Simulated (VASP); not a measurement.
# TiSi18N24 (a cell with a defect) in VASP: further runs, part 2 of 2

VASP 6.6.1. The steps go on from the part before.

### Step 4. Single point, PBE

File INCAR:

```
ALGO     = Normal         # electronic algorithm
EDIFF    = 1E-6           # SCF threshold, eV
ENCUT    = 520            # plane-wave cutoff, eV
GGA      = PE             # functional
GGA_COMPAT= False        
ISIF     = 2              # what is computed and relaxed
ISMEAR   = -1             # smearing method
ISYM     = -1           
LASPH    = True           # aspherical terms in the spheres
LCHARG   = False          # write CHGCAR
LREAL    = Auto         
LWAVE    = False          # write WAVECAR
NBANDS   = 129            # bands
NELM     = 120            # most SCF steps
PREC     = Accurate       # precision mode
SIGMA    = 0.01           # smearing width, eV
```

File KPOINTS:

```
explicit points
1
Reciprocal
  0.25000000   0.25000000   0.25000000 1
```

File POSCAR:

```
TiSi18N24
1.0
    7.6633883300      0.0000000000      0.0000000000
   -3.8316941700      6.6366889800      0.0000000000
    0.0000000000      0.0000000000      8.7784169900
Si N Ti
18 24 1
Direct
    0.2295497530      0.8253056632      0.2490491170
    0.4055097034      0.2331389952      0.0832028145
    0.8232231543      0.5916069009      0.0838372113
    0.1752828215      0.4096327262      0.2488363224
    0.5932805694      0.7672818502      0.2495058053
    0.7689575068      0.1738288480      0.0833245904
    0.2347593488      0.8155387447      0.5842115960
    0.4011542106      0.2277852713      0.4140350138
    0.8242193080      0.5877370496      0.4150839501
    0.1538050054      0.3825959010      0.5895854578
    0.5858391353      0.7574520993      0.5853488170
    0.7669981717      0.1733162430      0.4147111039
    0.2282915353      0.8254347938      0.9180214393
    0.4053449655      0.2293580435      0.7534434748
    0.8231249841      0.5877784859      0.7530692615
    0.1756532493      0.4124684776      0.9194711312
    0.5936075953      0.7670415196      0.9176622629
    0.7719903145      0.1735056447      0.7529329044
    0.3346018854      0.6697095515      0.2496833999
    0.6652546706      0.3308726696      0.0836413901
    0.9678379182      0.6674062945      0.2491608684
    0.2955961796      0.9712323448      0.0837304722
    0.6689621901      0.6986768574      0.0842082349
    0.3336136903      0.3058154459      0.2485266993
    0.0308716634      0.3310531813      0.0842949248
    0.6996804361      0.0279066867      0.2499361790
    0.3273804977      0.6527010702      0.5839995988
    0.6622894816      0.3278710222      0.4164460408
    0.9657526113      0.6694760013      0.5852797840
    0.2931374552      0.9642708916      0.4201177734
    0.6726036709      0.7002383288      0.4180204705
    0.3273214189      0.2909997750      0.5843140063
    0.0270106641      0.3397795206      0.4115387779
    0.7160266448      0.0267668111      0.5838646086
    0.3353530432      0.6717411368      0.9189071343
    0.6627798226      0.3267249688      0.7508949515
    0.9667293578      0.6702477717      0.9188679473
    0.2913743433      0.9657943923      0.7480913709
    0.6617634978      0.6892926599      0.7516927035
    0.3296092761      0.3024252012      0.9170999748
    0.0259793946      0.3556857956      0.7618046634
    0.7019786443      0.0280100515      0.9176622629
    0.0330268172      0.0107642531      0.5528353239
```

Potentials or basis: VASP PAW PBE potentials, release 64 (Si, N, Ti_sv).

The run is started by

```console
$ cat potpaw_PBE.64/Si/POTCAR potpaw_PBE.64/N/POTCAR potpaw_PBE.64/Ti_sv/POTCAR > POTCAR
$ mpirun -np 1 vasp_std > vasp.out
```

OUTCAR:

```text
EDIFF = 1E-6
   ENCUT = 520
   GGA = PE
   ISIF = 2
   ISMEAR = -1
   ISYM = -1
   LASPH = True
   LREAL = Auto
   NELM = 120
   PREC = Accurate

 ion  position               nearest neighbor table
   1  0.230  0.825  0.249-  19 1.74  22 1.75  21 1.75  30 1.76  13 2.91   7 2.94   4 3.00   5 3.03
                             8 3.05   3 3.07   9 3.07   2 3.08
   2  0.406  0.233  0.083-  24 1.74  20 1.74  22 1.75  40 1.75  14 2.89   8 2.90   3 3.00   6 3.04
                             4 3.07  13 3.08  16 3.08   1 3.08
   3  0.823  0.592  0.084-  37 1.73  21 1.74  20 1.74  23 1.74  15 2.90   9 2.91   2 3.00   6 3.02
                            17 3.07  13 3.07   5 3.07   1 3.07
   4  0.175  0.410  0.249-  25 1.73  33 1.73  19 1.74  24 1.75  16 2.89  10 3.00   5 3.00   1 3.00
                             2 3.07   6 3.07   8 3.07  12 3.09
   5  0.593  0.767  0.250-  19 1.73  23 1.74  26 1.74  31 1.77  17 2.91  11 2.95   4 3.00   1 3.03
                             3 3.07  12 3.07   6 3.07   9 3.09
   6  0.769  0.174  0.083-  20 1.74  42 1.75  25 1.75  26 1.75  18 2.90  12 2.91   3 3.02   2 3.04
                            16 3.07   4 3.07  17 3.07   5 3.07
   7  0.235  0.816  0.584-  27 1.72  30 1.75  38 1.76  29 1.79  43 2.65  13 2.93  11 2.94   1 2.94
[... 246 lines left out ...]
      4     -22.3295      2.00000
      5     -10.6696      2.00000
      6     -10.2359      2.00000
[... 106 lines left out ...]
    113      12.4414      0.00000
    114      12.5539      0.00000
 [bands above 114 left out]

------------------------ aborting loop because EDIFF is reached ----------------------------------------

  FORCE on cell =-STRESS in cart. coord.  units (eV):
  Direction    XX          YY          ZZ          XY          YZ          ZX
  --------------------------------------------------------------------------------------
  -------------------------------------------------------------------------------------
  Total        3.7410684      2.7465599     11.3333507      1.1733338      0.8245711     -1.9174627
  in kB       13.4251061      9.8562374     40.6705837      4.2105969      2.9590357     -6.8809595
  external PRESSURE =      21.3173091 kB  Pullay stress =       0.0000000 kB

 VOLUME and BASIS-vectors are now :
 -----------------------------------------------------------------------------
  energy-cutoff  :      520.00
  volume of cell :      446.47
      direct lattice vectors                 reciprocal lattice vectors
     7.663388330  0.000000000  0.000000000     0.130490582  0.075338772  0.000000000
    -3.831694170  6.636688980  0.000000000     0.000000000  0.150677545  0.000000000
     0.000000000  0.000000000  8.778416990     0.000000000  0.000000000  0.113915755

 POSITION                                       TOTAL-FORCE (eV/Angst)
 -----------------------------------------------------------------------------------
     -1.40319      5.47730      2.18626         0.048023     -0.008904     -0.012959
      2.21426      1.54727      0.73039         0.027107      0.002329     -0.018494
      4.04182      3.92631      0.73596         0.001805     -0.035907      0.009777
     -0.22633      2.71860      2.18439         0.053660     -0.059127      0.030104
      1.60655      5.09221      2.19027        -0.023322      0.004712      0.010754
      5.22676      1.15365      0.73146        -0.009527      0.007370     -0.011318
[... 35 lines left out ...]
      5.27221      0.18589      8.05562         0.037620     -0.007753      0.010743
      0.21185      0.07144      4.85302        -0.309826     -0.089806     -1.455225
 -----------------------------------------------------------------------------------
    total drift:                               -0.012522      0.003365      0.003203

  FREE ENERGIE OF THE ION-ELECTRON SYSTEM (eV)
  ---------------------------------------------------
  free  energy   TOTEN  =      -345.5496815957 eV

  energy  without entropy=     -345.5496704956  energy(sigma->0) =     -345.54967605
```

It took 7.1 min on 1 thread of Intel Xeon 8259CL, shared host; peak memory 0.55 GiB.

What came out:

- Free energy: -345.5497 eV
- Pressure: 2.1 GPa
- Largest force: 1.491 eV/Å

Forces in eV/Å, atoms in the order of the input:
```
Si   0.048 -0.009 -0.013
Si   0.027  0.002 -0.018
Si   0.002 -0.036  0.010
Si   0.054 -0.059  0.030
Si  -0.023  0.005  0.011
Si  -0.010  0.007 -0.011
Si  -0.048  0.077  0.031
Si  -0.102 -0.038 -0.008
Si  -0.005  0.011  0.041
Si   0.114  0.097  0.282
Si  -0.081 -0.002  0.080
Si  -0.169  0.006  0.018
Si   0.002 -0.003  0.029
Si   0.065  0.021  0.015
Si  -0.047  0.042  0.015
Si   0.002  0.028  0.045
Si  -0.024 -0.011  0.012
Si   0.032  0.016  0.018
N    0.005 -0.051  0.048
N    0.013  0.001 -0.001
N    0.064 -0.061  0.030
N   -0.001 -0.004  0.015
N    0.027 -0.005  0.027
N    0.072  0.088 -0.056
N   -0.001  0.004  0.048
N    0.001  0.006  0.023
N   -0.048  0.046  0.025
N   -0.022  0.048  0.000
N    0.012  0.091  0.088
N    0.068 -0.015 -0.042
N    0.132  0.252  0.089
N    0.056  0.040  0.053
N    0.328 -0.483  0.226
N   -0.084  0.002  0.025
N   -0.012  0.008  0.037
N    0.026  0.021 -0.001
N   -0.020  0.024  0.022
N   -0.027  0.046  0.078
N   -0.099 -0.130  0.040
N   -0.025 -0.043 -0.014
N   -0.028  0.058  0.099
N    0.038 -0.008  0.011
Ti  -0.310 -0.090 -1.455
```

Stress tensor (GPa, compression positive):
```
 1.34  0.42 -0.69
 0.42  0.99  0.30
-0.69  0.30  4.07
```

Levels at points of the mesh, in eV from the Fermi level:
```
           k point  band 98  band 99  band 100  band 101  band 102  band 103  band 104  band 105  band 106  band 107
(0.25, 0.25, 0.25)    -4.28    -4.14     -4.00     -0.37     -0.11      0.11      0.41      1.03      1.17      1.28
```

### Step 5. The runs side by side

| cell | pressure (GPa) | largest force (eV/Å) |
| --- | --- | --- |
| as given, atomic positions A | 2.0 | 1.93 |
| as given, atomic positions B | 2.2 | 1.75 |
| as given, atomic positions C | 2.1 | 1.49 |

Alike in all rows: task single point; level PBE; potentials or basis VASP PAW PBE potentials, release 64 (Si, N, Ti_sv); no spin polarisation; k mesh 1 × 1 × 1, shifted; cutoff (eV) 520; smearing fermi-dirac 0.01 eV.

Absolute energies hang on the potentials; compare differences alone.
